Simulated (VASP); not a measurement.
## HCl: single point with LDA

The system is HCl.

```
H Cl
1.0
     0.00000    2.73750    2.66906
     2.73750    0.00000    2.66906
     2.73750    2.73750    0.00000
H Cl
1 1
Direct
  0.00000 0.00000 0.00000
  0.50000 0.50000 0.50000
```

This cell differs from its parent crystal: strain +0.000 along x and y, -0.025 along z.

```
Program                : VASP 6.6.1
Task                   : single point
Functional             : LDA
Potentials or basis    : VASP PAW LDA potentials, release 64 (H, Cl)
Cutoff                 : 520 eV
k mesh                 : 16 × 16 × 16
Occupations            : gaussian, width 0.15 eV
Spin                   : no spin polarisation
Dipole correction      : no
Further INCAR settings : ALGO = Normal; EDIFF = 1e-06; NBANDS = 11
```

| Quantity | Value |
| --- | --- |
| Pressure | -11.6 GPa |
| Band gap on the k mesh | zero (bands 4 and 5 overlap by 0.10 eV) |

Stress tensor (GPa, compression positive):
```
-10.94   0.00   0.00
  0.00 -10.94   0.00
  0.00   0.00 -12.95
```

Levels at points of the mesh, in eV from the Fermi level:
```tsv
k point	band 2	band 3	band 4	band 5	band 6	band 7
(0.00, 0.00, 0.00)	-0.22	-0.18	-0.13	-0.13	11.34	12.29
(0.50, 0.00, 0.00)	-3.25	-0.35	-0.32	2.38	7.63	10.84
(0.50, 0.50, 0.00)	-2.02	-0.86	-0.86	-0.23	9.04	12.13
(0.50, 0.00, 0.50)	-2.01	-0.87	-0.75	-0.21	9.15	11.84
```

Wall time 47 s on 1 thread of Intel(R) Xeon(R) 6975P-C (Granite Rapids), on a shared host, peak memory 0.24 GiB.

Caveat: the cell differs from its parent crystal (strain +0.000 along x and y, -0.025 along z); the cell stands under tension; the nearest neighbours stand farther apart than a usual bond; semilocal functionals underestimate gaps, and a narrow one can read as zero.
